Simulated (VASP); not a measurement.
A run of VASP 6.6.1:

Contents of INCAR:

```
SYSTEM = W8C9
PREC = Accurate
ENCUT = 520
EDIFF = 1E-6
ISMEAR = -1
SIGMA = 0.15
LREAL = Auto
LASPH = .TRUE.
NELM = 100
ALGO = Normal
ISIF = 2
LWAVE = .FALSE.
LCHARG = .TRUE.
GGA = PE
IVDW = 12
LELF = .TRUE.
LVHAR = .TRUE.
NBANDS = 88
```

Contents of KPOINTS:

```
regular mesh
0
G
  3 3 1
  0 0 0
```

POSCAR

```
W8C9
1.0
    5.7948000000      0.0000000000      0.0000000000
   -2.8974000000      5.0184440000      0.0000000000
    0.0000000000      0.0000000000     15.2442500000
W C
8 9
Direct
    0.0000000000      0.0000000000      0.0655985000
    0.0001927198      0.0000706970      0.2630118224
    0.0000000000      0.5000000000      0.0655985000
    0.0048054280      0.5023905810      0.2480627547
    0.5000000000      0.0000000000      0.0655985000
    0.4979135238     -0.0045160521      0.2480651343
    0.5000000000      0.5000000000      0.0655985000
    0.4979231109      0.5023967044      0.2480636914
    0.3272141209      0.1635919686      0.1541320580
    0.3721196531      0.1860734306      0.3390389096
    0.3333505134      0.6666750030      0.1493969965
    0.3336149250      0.6667803901      0.3227562128
    0.8365028356      0.1635232757      0.1541264464
    0.8145424735      0.1859200141      0.3390613545
    0.8365100370      0.6729557616      0.1541193189
    0.8145540365      0.6285712675      0.3390682481
    0.6672514968      0.3336107726      0.3595770914
```

Potentials or basis: VASP PAW PBE potentials, release 64 (W_sv, C).

Launch:

```sh
$ cat potpaw_PBE.64/W_sv/POTCAR potpaw_PBE.64/C/POTCAR > POTCAR
$ mpirun -np 1 vasp_std > vasp.out
```

Hardware: 1 thread of Intel Xeon 8481C, with other jobs on the host.

Q: How long does it take, and how much memory?

A: Run time: 9.9 min on 1 thread of Intel Xeon 8481C, on a shared host, peak memory 0.63 GiB. Counts: scf iterations 28, k points 5.
